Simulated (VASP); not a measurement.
A run of VASP 6.6.1 is set up as follows.

INCAR

```
ALGO     = Normal         # electronic algorithm
EDIFF    = 1E-6           # SCF threshold, eV
ENCUT    = 520            # plane-wave cutoff, eV
GGA      = PE             # functional
ISIF     = 2              # what is computed and relaxed
ISMEAR   = -1             # smearing method
LASPH    = T              # aspherical terms in the spheres
LCHARG   = T              # write CHGCAR
LELF     = T              # ELF
LREAL    = Auto         
LVHAR    = T            
LWAVE    = F              # write WAVECAR
NBANDS   = 186            # bands
NELECT   = 292.0        
NELM     = 100            # most SCF steps
PREC     = Accurate       # precision mode
SIGMA    = 0.01           # smearing width, eV
```

KPOINTS

```
Automatic mesh
0
Gamma
  1 1 1
  0.25 0.25 0.25
```

POSCAR

```
Al35CuN35
1.0
    9.3892708692      0.0000000866      0.0000000000
   -4.6946355096      8.1313470524      0.0000000000
    0.0000000000      0.0000000000     10.0348065929
Al N Cu
35 35 1
Direct
    0.2244666309      0.1114474417      0.2504942121
    0.1189881788      0.2263598920      0.5015979816
    0.2225127256      0.1111782023      0.7501424864
    0.1115176236      0.2229363899      1.0010626161
    0.2316452342      0.4488386856      0.2501266262
    0.1184205064      0.5589504905      0.5020453511
    0.2228360319      0.4446501912      0.7499610618
    0.1114879087      0.5551108674      1.0010436037
    0.2244491415      0.7791566668      0.2503955862
    0.1098336888      0.8880157603      0.5005471816
    0.2225405071      0.7779668431      0.7503017732
    0.1109215384      0.8887241496      1.0000821870
    0.5563295820      0.1112600803      0.2512159259
    0.4465820211      0.2252261974      0.4992679002
    0.5550178320      0.1106750421      0.7491698509
    0.4455138541      0.2229898387      0.9993938613
    0.5562591722      0.4449437168      0.2524448494
    0.5523164690      0.4451391800      0.7456956506
    0.4456716746      0.5561932849      0.9946619484
    0.5564341928      0.7778393922      0.2527775965
    0.4467899203      0.8876160655      0.4991961516
    0.5523975668      0.7736067011      0.7454708563
    0.4455531213      0.8890447112      0.9994254598
    0.8906807623      0.1117528897      0.2520921345
    0.7794332680      0.2224927788      0.4999683577
    0.8875386505      0.1095090786      0.7496542358
    0.7780559003      0.2221763272      1.0004499523
    0.8906159209      0.4449610046      0.2518152379
    0.7728691593      0.5542208468      0.4989327994
    0.8874373841      0.4442315174      0.7497942378
    0.7773278808      0.5550668653      0.9998138199
    0.8891873992      0.7776648864      0.2503697703
    0.7730999455      0.8857278840      0.4985275867
    0.8871763957      0.7768503870      0.7491964161
    0.7773027943      0.8886967212      0.9998288066
    0.2227661096      0.1095601488      0.4404536708
    0.1141789084      0.2244650038      0.1931527034
    0.2218421495      0.1113449418      0.9410306485
    0.1099245131      0.2208931216      0.6918610528
    0.1141718700      0.5554104214      0.1930769417
    0.2199232960      0.4434822472      0.9422063993
    0.1098748809      0.5551883159      0.6921042238
    0.2227606773      0.7795744946      0.4404482432
    0.1120284242      0.8888312052      0.1905065090
    0.2218876495      0.7776116924      0.9411471643
    0.1105970710      0.8883085573      0.6912222788
    0.5568001609      0.1117544912      0.4413056404
    0.4453085117      0.2216406205      0.1891037842
    0.5560910070      0.1115713839      0.9400533401
    0.4437179928      0.2206470144      0.6906037987
    0.5569277748      0.4391772062      0.4372632425
    0.4494809068      0.5578058238      0.1852636320
    0.5565801142      0.4438857639      0.9388694312
    0.4396920602      0.5527888678      0.6980301825
    0.5577295216      0.7854975826      0.4372179535
    0.4453183366      0.8894285454      0.1891368408
    0.5566413023      0.7798449976      0.9387829201
    0.4436241061      0.8889630181      0.6906165806
    0.8951826499      0.1147844551      0.4423018416
    0.7795686022      0.2225567157      0.1912317173
    0.8893442474      0.1115186495      0.9409643887
    0.7778843098      0.2218226122      0.6909352561
    0.8945143686      0.4462127171      0.4420753736
    0.7803188349      0.5557166838      0.1900400823
    0.8892676742      0.4446853461      0.9410327089
    0.7772090481      0.5548657026      0.6901142356
    0.8888827794      0.7777876755      0.4404272234
    0.7804016598      0.8903247954      0.1900554702
    0.8887391235      0.7778469681      0.9402110214
    0.7772615792      0.8882197697      0.6900149444
    0.3799826527      0.5222191997      0.4862504245
```

Potentials or basis: VASP PAW PBE potentials, release 64 (Al, N, Cu).

The run is started by

```console
$ cat potpaw_PBE.64/Al/POTCAR potpaw_PBE.64/N/POTCAR potpaw_PBE.64/Cu/POTCAR > POTCAR
$ mpirun -np 1 vasp_std > vasp.out
```

Q: Estimate the largest force.

A: 0.083 eV/Å.

Forces on the atoms (eV/Å):
```
Al   0.031 -0.016  0.003
Al  -0.006 -0.014  0.018
Al   0.033 -0.012  0.006
Al  -0.026  0.010  0.005
Al   0.007 -0.013  0.004
Al  -0.012 -0.003 -0.038
Al   0.023 -0.009  0.009
Al  -0.027  0.016  0.004
Al   0.024 -0.014  0.019
Al   0.010  0.025 -0.022
Al   0.028 -0.016 -0.002
Al  -0.028  0.016  0.006
Al   0.022 -0.010  0.002
Al  -0.017  0.029 -0.010
Al   0.027 -0.011  0.005
Al  -0.023  0.015 -0.004
Al   0.030 -0.016  0.013
Al   0.030 -0.009 -0.007
Al  -0.017  0.015 -0.001
Al   0.023 -0.022 -0.041
Al  -0.078  0.017  0.020
Al   0.023 -0.024  0.007
Al  -0.028  0.018  0.000
Al   0.023 -0.007 -0.022
Al  -0.046  0.044  0.004
Al   0.021 -0.008  0.008
Al  -0.028  0.014  0.000
Al   0.024 -0.010  0.023
Al  -0.011 -0.026 -0.026
Al   0.026 -0.014 -0.005
Al  -0.030  0.013  0.001
Al   0.029 -0.020 -0.002
Al   0.048 -0.040  0.054
Al   0.032 -0.022  0.004
Al  -0.027  0.015 -0.001
N    0.017 -0.025  0.015
N   -0.034  0.011 -0.001
N    0.042 -0.024  0.001
N   -0.021  0.021 -0.002
N   -0.035  0.018  0.009
N    0.039 -0.023 -0.005
N   -0.022  0.011 -0.002
N    0.011 -0.010  0.018
N   -0.043  0.026 -0.003
N    0.038 -0.026 -0.008
N   -0.037  0.018  0.002
N    0.043 -0.015 -0.005
N   -0.039  0.023 -0.002
N    0.040 -0.025  0.000
N   -0.042  0.017  0.004
N    0.054 -0.032  0.008
N   -0.030  0.015 -0.007
N    0.045 -0.028  0.002
N   -0.034  0.031  0.019
N    0.016 -0.037  0.001
N   -0.033  0.018 -0.003
N    0.039 -0.025 -0.007
N   -0.029  0.019 -0.006
N   -0.019  0.018 -0.043
N   -0.032  0.016  0.005
N    0.036 -0.021  0.003
N   -0.035  0.017 -0.003
N    0.023  0.015  0.006
N   -0.039  0.027 -0.005
N    0.038 -0.024  0.004
N   -0.042  0.026  0.006
N    0.025 -0.006  0.005
N   -0.037  0.022  0.002
N    0.039 -0.021 -0.003
N   -0.044  0.025 -0.014
Cu  -0.011  0.037 -0.022
```

Caveat: the cell carries a net charge on a neutralising background, which shifts energy and pressure.

The PBE single point behind this (71 atoms in its input) needed 44 min on one MPI rank of Intel Xeon Platinum 8259CL (Skylake/Cascade Lake). The host was shared, so the time is rough.
